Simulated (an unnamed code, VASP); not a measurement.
One calculation of ZrC, two programs

Contents of POSCAR:

```
ZrC
1.0
    3.2695327460      0.0000000000      0.0000000000
   -1.6347663730      2.8314984165      0.0000000000
    0.0000000000      0.0000000000      2.9397343753
Zr C
1 1
Direct
    0.0000000000      0.0000000000      0.0000000000
    0.6666666667      0.3333333333      0.5000000000
```

INCAR.step1

```
ALGO = Normal
EDIFF = 1E-5
ENCUT = 520
GGA = PE
ISIF = 2
ISMEAR = 0
KPAR = 2
LASPH = True
LCHARG = False
LREAL = False
LWAVE = True
NBANDS = 15
NELM = 60
PREC = Accurate
SIGMA = 0.05
```

INCAR.step2

```
ALGO = Normal
EDIFF = 1E-6
ENCUT = 520
GGA = PE
HFSCREEN = 0.2079
ISIF = 2
ISMEAR = 0
ISTART = 1
KPAR = 2
LASPH = True
LCHARG = False
LHFCALC = True
LREAL = False
LWAVE = False
NBANDS = 15
NELM = 60
PREC = Accurate
PRECFOCK = Normal
SIGMA = 0.05
```

KPOINTS

```
k-points
0
Gamma
  8 8 8
```

Input for the unnamed code:

```yaml
crystal:
  lattice:
    - [3.269532746, 0.0, 0.0]
    - [-1.634766373, 2.8314984165, 0.0]
    - [0.0, 0.0, 2.9397343753]
  atoms:
    - { symbol: Zr, position: [0.0, 0.0, 0.0] }
    - { symbol: C, position: [0.6666666667, 0.3333333333, 0.5] }
basis:
  ecutwfc: 420
  ecutrho_ratio: 4
kpoints:
  mp_grid: { grid: [8, 8, 8] }
hamiltonian:
  xc: hse06
scf:
  occupations: { method: gaussian, width: 0.05 }
output:
  forces: true
  stress: true
  eigenvalues: true
  populations: true
  write_density: true
  write_potential: true
  elf: true
  volumetric_format: npy
```

Alike in both runs: task single point; functional HSE06; k mesh 8 × 8 × 8; occupations gaussian, width 0.05 eV; no spin polarisation.

|  | VASP | unnamed code |
| --- | --- | --- |
| version | VASP 6.6.1 | unnamed code |
| potentials or method | VASP PAW PBE potentials, release 64 (Zr_sv, C) | scalar-relativistic, plane waves, PAW |
| plane-wave cutoff (eV) | 520 | 420 |
| valence electrons in the cell | 16 | 16 |

```csv
,VASP,unnamed code,unnamed code less VASP
gap on the k mesh at the Fermi level (eV),0.04,0.04,0.000
least direct gap on the mesh (eV),0.29,0.29,0.000
pressure (GPa),-2.3,-2.5,-0.20
"traceless stress, the component that is largest in VASP (GPa)",-0.11,-0.12,-0.011
```

The functional is the same, so the differences come from potentials, cutoffs and numerics. The unnamed code's warnings: stress exchange threshold loose, stress scf threshold loose.

Cost of the runs:

- unnamed code: 77 s of wall time on 2 threads of an Arm Neoverse N1, started by `dft run input.yaml --threads 2 --pin off --max-ram 2662MiB --backend cpu --events-out ev --progress --plain --runs-dir out`.

Each run was timed once on a shared host, so it is rough. A run may also have computed things that aren't shown. The unnamed code was a development build. These times show the scale of the cost.
